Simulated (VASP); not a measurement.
# ScAl2 (Fd-3m) in VASP: further runs

ScAl2 is run at these levels: r2SCAN; tasks: single point.

All numbers are computed with VASP 6.6.1; they aren't measurements. Logs are shortened: lines on timing, memory, paths and dates and some standing lists are left out, and cuts for length are marked.

## (1) The cell of the first run

Symmetry: Fd-3m, No. 227, cubic system. The conventional cell has a = 7.555 Å, b = 7.555 Å, c = 7.555 Å, α = 90.00°, β = 90.00°, γ = 90.00°. Sc (site symmetry -43m) has 12 Al at 3.13 Å and 4 Sc at 3.27 Å within 4.1 Å. Al (site symmetry -3m) has 6 Al at 2.67 Å and 6 Sc at 3.13 Å within 3.5 Å.

## (2) Single point, r2SCAN

Contents of POSCAR:

```
ScAl2
1.0
    0.0000000000      3.7776526800      3.7776526800
    3.7776526800      0.0000000000      3.7776526800
    3.7776526800      3.7776526800      0.0000000000
Sc Al
2 4
Direct
    0.5000000000      0.5000000000      0.5000000000
    0.7500000000      0.7500000000      0.7500000000
    0.1250000000      0.1250000000      0.1250000000
    0.6250000000      0.1250000000      0.1250000000
    0.1250000000      0.6250000000      0.1250000000
    0.1250000000      0.1250000000      0.6250000000
```

Contents of INCAR.step1:

```
SYSTEM = ScAl2
ALGO = Normal ; EDIFF = 1E-5
ENCUT = 550 ; GGA = PE
GGA_COMPAT = .FALSE. ; ISMEAR = 0
LASPH = .TRUE. ; LCHARG = .FALSE.
LREAL = .FALSE. ; LWAVE = .TRUE.
NBANDS = 26 ; NELM = 120
PREC = Accurate ; SIGMA = 0.1
```

Contents of INCAR.step2:

```
SYSTEM = ScAl2
ALGO = Normal ; EDIFF = 1E-6
ENCUT = 550 ; GGA_COMPAT = .FALSE.
ISIF = 2 ; ISMEAR = 0
ISTART = 1 ; LASPH = .TRUE.
LCHARG = .TRUE. ; LELF = .TRUE.
LMIXTAU = .TRUE. ; LREAL = .FALSE.
LVHAR = .TRUE. ; LWAVE = .FALSE.
METAGGA = R2SCAN ; NBANDS = 26
NELM = 120 ; PREC = Accurate
SIGMA = 0.1
```

Contents of KPOINTS:

```
k-points
0
G
  5 5 5
  0 0 0
```

Potentials or basis: VASP PAW PBE potentials, release 64 (Sc_sv, Al).

Command:

```sh
$ cat potpaw_PBE.64/Sc_sv/POTCAR potpaw_PBE.64/Al/POTCAR > POTCAR
$ cp INCAR.step1 INCAR
$ mpirun -np 1 vasp_std > vasp.out
$ cp INCAR.step2 INCAR
$ mpirun -np 1 vasp_std > vasp.out
```

OUTCAR:

```text
SYSTEM = ScAl2
   EDIFF = 1E-6
   ENCUT = 550
   ISIF = 2
   ISMEAR = 0
   ISTART = 1
   LASPH = .TRUE.
   LREAL = .FALSE.
   METAGGA = R2SCAN
   NELM = 120
   PREC = Accurate

 ion  position               nearest neighbor table
   1  0.500  0.500  0.500-   5 3.13   6 3.13   4 3.13   6 3.13   4 3.13   5 3.13   3 3.13   3 3.13
                             3 3.13   4 3.13   5 3.13   6 3.13   2 3.27   2 3.27   2 3.27   2 3.27
   2  0.750  0.750  0.750-   4 3.13   5 3.13   4 3.13   6 3.13   5 3.13   6 3.13   3 3.13   4 3.13
                             3 3.13   5 3.13   3 3.13   6 3.13   1 3.27   1 3.27   1 3.27   1 3.27
   3  0.125  0.125  0.125-   4 2.67   5 2.67   6 2.67   6 2.67   5 2.67   4 2.67   1 3.13   2 3.13
                             1 3.13   2 3.13   1 3.13   2 3.13
   4  0.625  0.125  0.125-   3 2.67   6 2.67   5 2.67   3 2.67   5 2.67   6 2.67   2 3.13   1 3.13
                             2 3.13   1 3.13   1 3.13   2 3.13
   5  0.125  0.625  0.125-   3 2.67   6 2.67   3 2.67   4 2.67   6 2.67   4 2.67   1 3.13   2 3.13
                             1 3.13   2 3.13   1 3.13   2 3.13
   6  0.125  0.125  0.625-   3 2.67   3 2.67   4 2.67   5 2.67   5 2.67   4 2.67   1 3.13   2 3.13
                             1 3.13   2 3.13   1 3.13   2 3.13

  LATTYP: Found a face centered cubic cell.
 ALAT       =     7.5553053600

  Lattice vectors:

 A1 = (   0.0000000000,   3.7776526800,   3.7776526800)
 A2 = (   3.7776526800,   0.0000000000,   3.7776526800)
 A3 = (   3.7776526800,   3.7776526800,   0.0000000000)

Analysis of symmetry for initial positions (statically):
=====================================================================
 Subroutine PRICEL returns:
 Original cell was already a primitive cell.

 Routine SETGRP: Setting up the symmetry group for a
 face centered cubic supercell.

 Subroutine GETGRP returns: Found 48 space group operations
 (whereof 24 operations were pure point group operations)
 out of a pool of 48 trial point group operations.

The static configuration has the point symmetry T_d .
 The point group associated with its full space group is O_h .

Analysis of symmetry for dynamics (positions and initial velocities):
=====================================================================
 Subroutine PRICEL returns:
 Original cell was already a primitive cell.

 Routine SETGRP: Setting up the symmetry group for a
 face centered cubic supercell.

 Subroutine GETGRP returns: Found 48 space group operations
 (whereof 24 operations were pure point group operations)
 out of a pool of 48 trial point group operations.

The dynamic configuration has the point symmetry T_d .
 The point group associated with its full space group is O_h .

 Subroutine INISYM returns: Found 48 space group operations
 (whereof 24 operations are pure point group operations),
 and found     1 'primitive' translations

----------------------------------------------------------------------------------------

                                     Primitive cell

  volume of cell :     107.8192

  direct lattice vectors                    reciprocal lattice vectors
     0.000000000  3.777652680  3.777652680    -0.132357324  0.132357324  0.132357324
     3.777652680  0.000000000  3.777652680     0.132357324 -0.132357324  0.132357324
     3.777652680  3.777652680  0.000000000     0.132357324  0.132357324 -0.132357324

  length of vectors
     5.342407654  5.342407654  5.342407654     0.229249610  0.229249610  0.229249610

  position of ions in fractional coordinates (direct lattice)
     0.500000000  0.500000000  0.500000000
     0.750000000  0.750000000  0.750000000
     0.125000000  0.125000000  0.125000000
     0.625000000  0.125000000  0.125000000
     0.125000000  0.625000000  0.125000000
     0.125000000  0.125000000  0.625000000

  ion indices of the primitive-cell ions
   primitive index   ion index
                 1           1
                 2           2
                 3           3
                 4           4
                 5           5
                 6           6

----------------------------------------------------------------------------------------

 KPOINTS: k-points

Automatic generation of k-mesh.
 Grid dimensions read from file:
 generate k-points for:    5    5    5

 Generating k-lattice:

  Cartesian coordinates                     Fractional coordinates (reciprocal lattice)
    -0.026471465  0.026471465  0.026471465     0.200000000  0.000000000  0.000000000
     0.026471465 -0.026471465  0.026471465     0.000000000  0.200000000  0.000000000
     0.026471465  0.026471465 -0.026471465     0.000000000  0.000000000  0.200000000

  Length of vectors
     0.045849922  0.045849922  0.045849922

  Shift w.r.t. Gamma in fractional coordinates (k-lattice)
     0.000000000  0.000000000  0.000000000

 Subroutine IBZKPT returns following result:
 ===========================================

 Found     10 irreducible k-points:

 Following reciprocal coordinates:
            Coordinates               Weight
  0.000000  0.000000  0.000000      1.000000
  0.200000  0.000000  0.000000      8.000000
  0.400000  0.000000  0.000000      8.000000
  0.200000  0.200000  0.000000      6.000000
  0.400000  0.200000  0.000000     24.000000
 -0.400000  0.200000  0.000000     24.000000
 -0.200000  0.200000  0.000000     12.000000
  0.400000  0.400000  0.000000      6.000000
 -0.400000  0.400000  0.000000     12.000000
 -0.400000  0.400000  0.200000     24.000000
   k-points           NKPTS =     10   k-points in BZ     NKDIM =     10   number of bands    NBANDS=     26
   number of dos      NEDOS =    301   number of ions     NIONS =      6
   total plane-waves  NPLWV =  74088
   dimension x,y,z NGX =    42 NGY =   42 NGZ =   42
   dimension x,y,z NGXF=    84 NGYF=   84 NGZF=   84
   ions per type =               2   4
   NGX,Y,Z   is equivalent  to a cutoff of  13.07, 13.07, 13.07 a.u.
   NGXF,Y,Z  is equivalent  to a cutoff of  26.14, 26.14, 26.14 a.u.
 SYSTEM =  ScAl2
   PREC   = accura    normal or accurate (medium, high low for compatibility)
   ISTART =      1    job   : 0-new  1-cont  2-samecut
   ICHARG =      0    charge: 1-file 2-atom 10-const
   ISPIN  =      1    spin polarized calculation?
   LNONCOLLINEAR =      F non collinear calculations
   LSORBIT =      F    spin-orbit coupling
   LASPH  =      T    aspherical Exc in radial PAW
   ENCUT  =  550.0 eV  40.42 Ry    6.36 a.u.  10.22 10.22 10.22*2*pi/ulx,y,z
   NELM   =    120;   NELMIN=  2; NELMDL=  0     # of ELM steps
   EDIFF  = 0.1E-05   stopping-criterion for ELM
   LREAL  =      F    real-space projection
[... 7 lines left out ...]
   TEBEG  =    0.0;   TEEND  =   0.0 temperature during run
   PSTRESS=    0.0 pullay stress
   NELECT =      34.0000    total number of electrons
   NUPDOWN=      -1.0000    fix difference up-down
   EMIN   =  10.00;   EMAX   =-10.00  energy-range for DOS
   EFERMI =   0.00;   METHOD = LEGACY
   ISMEAR =     0;   SIGMA  =   0.10  broadening in eV -4-tet -1-fermi 0-gaus
   EFERMI_NEDOS =   21; number of points for ismear=-14 and -15
   IALGO  =     38    algorithm
   IMIX   =      4    mixing-type and parameters
     AMIX     =   0.40;   BMIX     =  1.00
     AMIX_MAG =   1.60;   BMIX_MAG =  1.00
  volume/ion in A,a.u.               =      17.97       121.27
  Fermi-wavevector in a.u.,A,eV,Ry     =   1.114301  2.105723 16.893895  1.241666
  Thomas-Fermi vector in A             =   2.250894
   LORBIT       =      0    0 simple, 1 ext, 2 COOP (PROOUT), +10 PAW based schemes
   METAGGA = R2SCAN    functional components
   LHFCALC =     F    Hartree Fock is set to
   AEXX    =    0.0000 exact exchange contribution
   IVDW    =     0    specifies the selected vdW correction
   LEPSILON=     F    determine dielectric tensor
   LRPA    =     F    only Hartree local field effects (RPA)
 non-spin polarized calculation
 Gauss-broadening in eV      SIGMA  =   0.10
  energy-cutoff  :      550.00
  volume of cell :      107.82
 maximum number of plane-waves:      3178
 NGX is ok and might be reduce to    42

 number of electron      33.9999999 magnetization

 Free energy of the ion-electron system (eV)
  ---------------------------------------------------
  ext. energy  EPLUGINS =         0.00000000
  ---------------------------------------------------
  free energy    TOTEN  =       -52.89800878 eV

  energy without entropy =      -52.87772368  energy(sigma->0) =      -52.88786623

 E-fermi :   6.5472     XC(G=0): -11.0190

 val. band max:        6.4706542295   @ k =  -0.4000   0.4000   0.2000
 cond. band min:       6.5524320189   @ k =  -0.4000   0.4000   0.0000
 fundamental gap:      0.0817777894
 Fermi energy:         6.5471519983

 k-point     1 :       0.0000    0.0000    0.0000
  band No.  band energies     occupation
      1     -44.9206      2.00000
      2     -44.8799      2.00000
      3     -22.6342      2.00000
      4     -22.6342      2.00000
      5     -22.6342      2.00000
      6     -22.5238      2.00000
[... 18 lines left out ...]
     25      10.1820      0.00000
     26      10.1820      0.00000

 k-point     2 :       0.2000    0.0000    0.0000
  band No.  band energies     occupation
      1     -44.9178      2.00000
      2     -44.8827      2.00000
      3     -22.6391      2.00000
      4     -22.6391      2.00000
      5     -22.6345      2.00000
      6     -22.5251      2.00000
[... 18 lines left out ...]
     25       9.8611      0.00000
     26       9.8613      0.00000

 k-point     3 :       0.4000    0.0000    0.0000
  band No.  band energies     occupation
      1     -44.9118      2.00000
      2     -44.8887      2.00000
      3     -22.6464      2.00000
      4     -22.6464      2.00000
      5     -22.6357      2.00000
      6     -22.5264      2.00000
[... 18 lines left out ...]
     25       9.8730      0.00000
     26       9.8730      0.00000

 k-point     4 :       0.2000    0.2000    0.0000
  band No.  band energies     occupation
      1     -44.9167      2.00000
      2     -44.8838      2.00000
      3     -22.6448      2.00000
      4     -22.6448      2.00000
      5     -22.6242      2.00000
      6     -22.5354      2.00000
[... 18 lines left out ...]
     25       9.8184      0.00000
     26       9.8243      0.00000

 k-point     5 :       0.4000    0.2000    0.0000
  band No.  band energies     occupation
      1     -44.9112      2.00000
      2     -44.8893      2.00000
      3     -22.6547      2.00000
      4     -22.6518      2.00000
      5     -22.6162      2.00000
      6     -22.5446      2.00000
[... 18 lines left out ...]
     25      10.0129      0.00000
     26      10.0755      0.00000

 k-point     6 :      -0.4000    0.2000    0.0000
  band No.  band energies     occupation
      1     -44.9081      2.00000
      2     -44.8924      2.00000
      3     -22.6604      2.00000
      4     -22.6510      2.00000
      5     -22.6153      2.00000
      6     -22.5455      2.00000
[... 18 lines left out ...]
     25      10.0034      0.00000
     26      10.3128      0.00000

 k-point     7 :      -0.2000    0.2000    0.0000
  band No.  band energies     occupation
      1     -44.9136      2.00000
      2     -44.8869      2.00000
      3     -22.6533      2.00000
      4     -22.6434      2.00000
      5     -22.6250      2.00000
      6     -22.5352      2.00000
[... 18 lines left out ...]
     25       9.6493      0.00000
     26      10.0838      0.00000

 k-point     8 :       0.4000    0.4000    0.0000
  band No.  band energies     occupation
      1     -44.9065      2.00000
      2     -44.8939      2.00000
      3     -22.6592      2.00000
      4     -22.6592      2.00000
      5     -22.5979      2.00000
      6     -22.5643      2.00000
[... 18 lines left out ...]
     25      10.4869      0.00000
     26      10.4869      0.00000

 k-point     9 :      -0.4000    0.4000    0.0000
  band No.  band energies     occupation
      1     -44.9022      2.00000
      2     -44.8983      2.00000
      3     -22.6638      2.00000
      4     -22.6587      2.00000
      5     -22.5904      2.00000
      6     -22.5712      2.00000
[... 18 lines left out ...]
     25      10.6594      0.00000
     26      10.8600      0.00000

 k-point    10 :      -0.4000    0.4000    0.2000
  band No.  band energies     occupation
      1     -44.9053      2.00000
      2     -44.8951      2.00000
      3     -22.6626      2.00000
      4     -22.6573      2.00000
      5     -22.5987      2.00000
      6     -22.5622      2.00000
[... 18 lines left out ...]
     25      10.1393      0.00000
     26      10.5719      0.00000

------------------------ aborting loop because EDIFF is reached ----------------------------------------

  FORCE on cell =-STRESS in cart. coord.  units (eV):
  Direction    XX          YY          ZZ          XY          YZ          ZX
  --------------------------------------------------------------------------------------
  -------------------------------------------------------------------------------------
  Total       -0.0060858     -0.0060858     -0.0060858      0.0000000      0.0000000      0.0000000
  in kB       -0.0904346     -0.0904346     -0.0904346      0.0000000      0.0000000      0.0000000
  external PRESSURE =      -0.0904346 kB  Pullay stress =       0.0000000 kB

 VOLUME and BASIS-vectors are now :
 -----------------------------------------------------------------------------
  energy-cutoff  :      550.00
  volume of cell :      107.82
      direct lattice vectors                 reciprocal lattice vectors
     0.000000000  3.777652680  3.777652680    -0.132357324  0.132357324  0.132357324
     3.777652680  0.000000000  3.777652680     0.132357324 -0.132357324  0.132357324
     3.777652680  3.777652680  0.000000000     0.132357324  0.132357324 -0.132357324

 POSITION                                       TOTAL-FORCE (eV/Angst)
 -----------------------------------------------------------------------------------
      3.77765      3.77765      3.77765        -0.000000     -0.000000     -0.000000
      5.66648      5.66648      5.66648         0.000000      0.000000      0.000000
      0.94441      0.94441      0.94441         0.000000      0.000000      0.000000
      0.94441      2.83324      2.83324         0.000000      0.000000     -0.000000
      2.83324      0.94441      2.83324         0.000000      0.000000      0.000000
      2.83324      2.83324      0.94441         0.000000      0.000000      0.000000
 -----------------------------------------------------------------------------------
    total drift:                               -0.000000     -0.000000      0.000000

  FREE ENERGIE OF THE ION-ELECTRON SYSTEM (eV)
  ---------------------------------------------------
  free  energy   TOTEN  =       -52.8980087840 eV

  energy  without entropy=      -52.8777236840  energy(sigma->0) =      -52.88786623
```

Run time: 3.1 min. Hardware: 1 thread of Intel Xeon (Emerald Rapids), shared host; peak memory 0.29 GiB.

What came out:

```
Free energy            : -52.8980 eV
Pressure               : 0.0 GPa
Band gap on the k mesh : zero (bands 17 and 18 overlap by 2.29 eV)
```

Levels at points of the mesh, in eV from the Fermi level:
```tsv
k point	band 14	band 15	band 16	band 17	band 18	band 19	band 20	band 21
(0.00, 0.00, 0.00)	-2.50	-2.50	-2.50	-1.82	-1.82	0.42	2.24	2.24
```

Caveat: the PAW data sets were made with another functional, which shifts forces and pressure a little.

## (3) Single point, r2SCAN

This run uses another cell than the first one, of 18.33 Å³/atom.

POSCAR: that of step 2 with these lines changed.

```diff
@@ -2,5 +2,5 @@
 1.0
-    0.0000000000      3.7776526800      3.7776526800
-    3.7776526800      0.0000000000      3.7776526800
-    3.7776526800      3.7776526800      0.0000000000
+    0.0000000000      3.8026709765      3.8026709765
+    3.8026709765      0.0000000000      3.8026709765
+    3.8026709765      3.8026709765      0.0000000000
 Sc Al
```

Contents of INCAR.step1:

```
ALGO = Normal
EDIFF = 1E-5
ENCUT = 550
GGA = PE
GGA_COMPAT = False
ISMEAR = 0
LASPH = True
LCHARG = False
LREAL = False
LWAVE = True
NBANDS = 26
NELM = 120
PREC = Accurate
SIGMA = 0.1
```

Contents of INCAR.step2:

```
ALGO = Normal
EDIFF = 1E-6
ENCUT = 550
GGA_COMPAT = False
ISIF = 2
ISMEAR = 0
ISTART = 1
LASPH = True
LCHARG = False
LMIXTAU = True
LREAL = False
LWAVE = False
METAGGA = R2SCAN
NBANDS = 26
NELM = 120
PREC = Accurate
SIGMA = 0.1
```

Contents of KPOINTS:

```
k-points
0
Gamma
  5 5 5
```

Potentials or basis: VASP PAW PBE potentials, release 64 (Sc_sv, Al).

Command:

```sh
$ cat potpaw_PBE.64/Sc_sv/POTCAR potpaw_PBE.64/Al/POTCAR > POTCAR
$ cp INCAR.step1 INCAR
$ mpirun -np 1 vasp_std > vasp.out
$ cp INCAR.step2 INCAR
$ mpirun -np 1 vasp_std > vasp.out
```

Run time: 3.9 min. Hardware: 1 thread of Intel Xeon 8481C, shared host; peak memory 0.29 GiB.

It converged, with:

```yaml
Free_energy: -52.8856 eV
Pressure: -1.8 GPa
Band_gap_on_the_k_mesh: zero (bands 17 and 18 overlap by 2.25 eV)
```

Levels at points of the mesh, in eV from the Fermi level:
```tsv
k point	band 14	band 15	band 16	band 17	band 18	band 19	band 20	band 21
(0.00, 0.00, 0.00)	-2.50	-2.50	-2.50	-1.78	-1.78	0.39	2.18	2.18
```

Caveat: the PAW data sets were made with another functional, which shifts forces and pressure a little.

The gap in the log of VASP goes by the Fermi energy; the results here count the filled bands.